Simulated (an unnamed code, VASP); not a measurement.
## Ir: VASP beside the unnamed code

```xyz
1
Lattice="0.0000 1.9351 1.9351 1.9351 0.0000 1.9351 1.9351 1.9351 0.0000" Properties=species:S:1:pos:R:3 pbc="T T T"
Ir    0.0000    0.0000    0.0000
```

Alike in both runs: functional PBE; k mesh 18 × 18 × 18; occupations gaussian, width 0.1 eV; no spin polarisation.

The unnamed code relaxed the structure, and its values are those at the end. VASP's run is a single point on that final structure, the one shown.

|  | VASP | unnamed code |
| --- | --- | --- |
| version | VASP 6.6.1 | unnamed code |
| potentials or method | VASP PAW PBE potentials, release 64 (Ir) | scalar-relativistic, plane waves, PAW |
| plane-wave cutoff (eV) | 500 | 600 |
| valence electrons in the cell | 9 | 17 |

|  | VASP | unnamed code | unnamed code less VASP |
| --- | --- | --- | --- |
| gap on the k mesh at the Fermi level (eV) | none | none | - |
| pressure (GPa) | 0.6 | 0.0 | -0.59 |

A gap of «none» marks a metal or a gap that the smearing closes. VASP's potentials hold 9 valence electrons a cell and the unnamed code's 17, so a difference there can come from the potentials and not from the codes.

Spin-orbit coupling is off throughout.

How long it took:

- unnamed code: 3.9 s of wall time on 4 threads of an Intel Xeon Platinum 8488C (Sapphire Rapids), started by `dft run input.yaml --threads 4 --pin off --max-ram 10240MiB --backend cpu --events-out ev --progress --plain --runs-dir out`.

Each time is that of a single run on a host shared with other jobs, which can slow it. The unnamed code's time covers its whole relaxation, of 5 steps. The unnamed code was a development build.
